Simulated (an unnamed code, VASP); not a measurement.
# One calculation of B2Ru3, two programs

```
B Ru
1.0
     2.78991    1.61075    2.31051
    -2.78991    1.61075    2.31051
     0.00000   -3.22151    2.31051
B Ru
2 3
Cartesian
  0.0000 0.0000 0.0000
  0.0000 0.0000 3.4658
  0.0000 1.6108 2.3105
  -1.3950 -0.8054 2.3105
  1.3950 -0.8054 2.3105
```

Alike in both runs: functional PBE; k mesh 4 × 4 × 4; occupations gaussian, width 0.2 eV; no spin polarisation.

The unnamed code relaxed the structure, and its values are those at the end. VASP's run is a single point on that final structure, the one shown.

|  | VASP | unnamed code |
| --- | --- | --- |
| version | VASP 6.6.1 | unnamed code |
| potentials or method | VASP PAW PBE potentials, release 64 (B, Ru_pv) | scalar-relativistic, plane waves, PAW |
| plane-wave cutoff (eV) | 500 | 420 |
| valence electrons in the cell | 48 | 54 |

The unnamed code gave:

* gap on the k mesh at the Fermi level (eV): none
* pressure (GPa): 0.3

**Question.** What did VASP give for the same quantities?

**Answer.** gap on the k mesh at the Fermi level (eV): none; pressure (GPa): 0.4.

A gap of «none» marks a metal or a gap that the smearing closes. VASP's potentials hold 48 valence electrons a cell and the unnamed code's 54, so a difference there can come from the potentials and not from the codes.

The k mesh is coarse, so the values compare programs but aren't converged.

How long it took:

|  | unnamed code | VASP |
| --- | --- | --- |
| wall time | 8.5 s | not given |
| run on | 1 thread | 1 core |
| processor | Intel Xeon Platinum 8259CL (Skylake/Cascade Lake) | Intel Xeon 8259CL |
| launch command | `dft run input.yaml --threads 1 --pin off --max-ram 2560MiB --backend cpu --events-out ev --progress --plain --runs-dir out` | `mpirun -np 1 vasp_std > vasp.out` |

Each run was timed once on a shared host, so it is rough. The unnamed code's time covers its whole relaxation, of 5 steps. The unnamed code was a development build.
